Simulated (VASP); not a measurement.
# MgZn7O8: electric field gradients with r2SCAN

MgZn7O8:

```
Mg Zn O
1.0
     6.49039    0.00000    0.00000
    -3.24519    5.62084    0.00000
     0.00000    0.00000    5.20221
Mg Zn O
1 7 8
Cartesian
  0.0000 0.0000 2.5979
  0.0000 5.6120 2.5887
  -1.6221 4.6837 0.0015
  1.6221 4.6837 0.0015
  -1.6150 2.8148 2.5887
  1.6150 2.8148 2.5887
  0.0000 1.8742 0.0015
  3.2452 1.8736 5.1936
  0.0000 0.0000 4.5710
  3.2452 1.8736 1.9772
  -1.6208 2.8115 4.5757
  1.6208 2.8115 4.5757
  0.0000 5.6187 4.5757
  -1.6323 4.6897 1.9823
  1.6323 4.6897 1.9823
  0.0000 1.8624 1.9823
```

```yaml
Program: VASP 6.6.1
Task: electric field gradients
Functional: r2SCAN
Potentials_or_basis: VASP PAW PBE potentials, release 64 (Mg, Zn, O)
Cutoff: 520 eV
k_mesh: 4 × 4 × 5
Occupations: fermi-dirac, width 0.02 eV
Spin: no spin polarisation
Dipole_correction: no
Further_INCAR_settings: LREAL = Auto; ALGO = Normal; EDIFF = 1e-08; NBANDS = 81
```

```json
{"Pressure": "0.1 GPa", "Largest force": "0.045 eV/Å", "Band gap on the k mesh": "1.53 eV", "Largest electric field gradient by atom": "Mg +2.4; Zn +8.5, +3.4, +6.3 (each value once); O -35.5, -2.7, -2.5, -34.5 (each value once) V/Å²"}
```

Forces on the atoms (eV/Å):
```
Mg   0.000  0.000  0.031
Zn   0.000  0.006  0.018
Zn   0.000  0.000 -0.027
Zn   0.000  0.000 -0.027
Zn  -0.005 -0.003  0.018
Zn   0.005 -0.003  0.018
Zn   0.000  0.000 -0.027
Zn   0.000  0.000 -0.002
O    0.000  0.000 -0.042
O    0.000  0.000 -0.010
O   -0.013 -0.008  0.006
O    0.013 -0.008  0.006
O    0.000  0.016  0.006
O   -0.038  0.022  0.010
O    0.038  0.022  0.010
O    0.000 -0.044  0.010
```

Stress tensor (GPa, compression positive):
```
0.05 0.00 0.00
0.00 0.05 0.00
0.00 0.00 0.30
```

Levels at points of the mesh, in eV from the valence-band top:
| k point | band 64 | band 65 | band 66 | band 67 | band 68 | band 69 | band 70 | band 71 |
| --- | --- | --- | --- | --- | --- | --- | --- | --- |
| (0.00, 0.00, 0.00) | -0.73 | -0.10 | 0.00 | 0.00 | 1.53 | 6.07 | 6.55 | 6.55 |
| (0.50, 0.00, 0.00) | -0.59 | -0.51 | -0.41 | -0.29 | 3.87 | 4.06 | 6.62 | 6.73 |

Electric field gradients, principal values (V/Å²):
```csv
atom,least,middle,greatest (by size)
1 Mg,-1.180,-1.183,2.363
2 Zn,-1.029,-7.509,8.538
3 Zn,-1.712,-1.714,3.426
4 Zn,-1.711,-1.715,3.425
5 Zn,-1.029,-7.509,8.538
6 Zn,-1.026,-7.514,8.540
7 Zn,-1.711,-1.715,3.425
8 Zn,-3.127,-3.130,6.256
9 O,17.725,17.733,-35.459
10 O,1.347,1.356,-2.703
11 O,1.144,1.372,-2.516
12 O,1.138,1.378,-2.516
13 O,1.144,1.372,-2.516
14 O,15.012,19.458,-34.470
15 O,15.011,19.464,-34.475
16 O,15.011,19.464,-34.475
```

It took 18 min on 1 thread of Intel(R) Xeon(R) Platinum 8488C (Sapphire Rapids), on a shared host, peak memory 0.39 GiB.

Caveat: without QUAD_EFG the Cq values of the log hold for a quadrupole moment of 1 mb, not for the nuclei; the PAW data sets were made with another functional, which shifts forces and pressure a little.
